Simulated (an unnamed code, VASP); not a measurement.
# ZrS2 in VASP and in the unnamed code

File INCAR:

```
PREC = Accurate
ENCUT = 400
EDIFF = 1E-6
ISMEAR = 0
SIGMA = 0.02
LREAL = False
LASPH = True
NELM = 120
ALGO = Normal
ISIF = 2
LWAVE = False
LCHARG = False
LDIPOL = True
IDIPOL = 3
DIPOL = 0.5 0.5 0.500
GGA = PE
IVDW = 12
NBANDS = 19
GGA_COMPAT = False
NELMDL = -8
```

KPOINTS

```
Automatic mesh
0
Gamma
  9 9 1
```

File POSCAR:

```
ZrS2
1.0
    3.6010000000      0.0000000000      0.0000000000
   -1.8005000000      3.1185574790      0.0000000000
    0.0000000000      0.0000000000     32.0000000000
Zr S
1 2
Direct
    0.0000000000      0.0000000000      0.5000000000
    0.3333333333      0.6666666667      0.5513750000
    0.3333333333      0.6666666667      0.4486250000
```

Input for the unnamed code:

```yaml
crystal:
  lattice:
    - [3.601, 0.0, 0.0]
    - [-1.8005, 3.118557479, 0.0]
    - [0.0, 0.0, 32.0]
  atoms:
    - { symbol: Zr, position: [0.0, 0.0, 0.5] }
    - { symbol: S, position: [0.3333333333, 0.6666666667, 0.551375] }
    - { symbol: S, position: [0.3333333333, 0.6666666667, 0.448625] }
  periodic: [true, true, false]
basis:
  ecutwfc: 420
kpoints:
  mp_grid: { grid: [9, 9, 1] }
hamiltonian:
  xc: pbe
  pseudopotentials: { kind: paw, paw: { folder: soft_1 } }
  dispersion: d3bj
scf:
  occupations: { method: gaussian, width: 0.02 }
output:
  forces: true
  stress: true
  eigenvalues: true
```

Alike in both runs: task single point; functional PBE; dispersion D3(BJ); k mesh 9 × 9 × 1; occupations gaussian, width 0.02 eV; no spin polarisation.

```csv
,VASP,unnamed code
version,VASP 6.6.1,unnamed code
potentials or method,"VASP PAW PBE potentials, release 64 (Zr_sv, S), cutoff 400 eV","scalar-relativistic, plane waves, PAW"
valence electrons in the cell,24,24
```

VASP gave:

- gap on the k mesh at the Fermi level (eV): 1.08
- least direct gap on the mesh (eV): 1.33
- rms of the force components (eV/Å): 0.529

What did the unnamed code give for the same quantities?

gap on the k mesh at the Fermi level (eV): 1.07; least direct gap on the mesh (eV): 1.32; rms of the force components (eV/Å): 0.530.

Atom by atom the forces differ by 0.000 eV/Å (rms over components).

Cost of the runs:

- unnamed code: 6.8 s of wall time on 1 thread of an AMD EPYC 7R43 (Zen 3), started by `dft run input.yaml --threads 1 --pin off --max-ram 3072MiB --backend cpu --events-out ev --progress --plain --runs-dir out`.

Each run was timed once on a shared host, so it is rough. A time includes anything else that the run computed. The unnamed code was a development build.
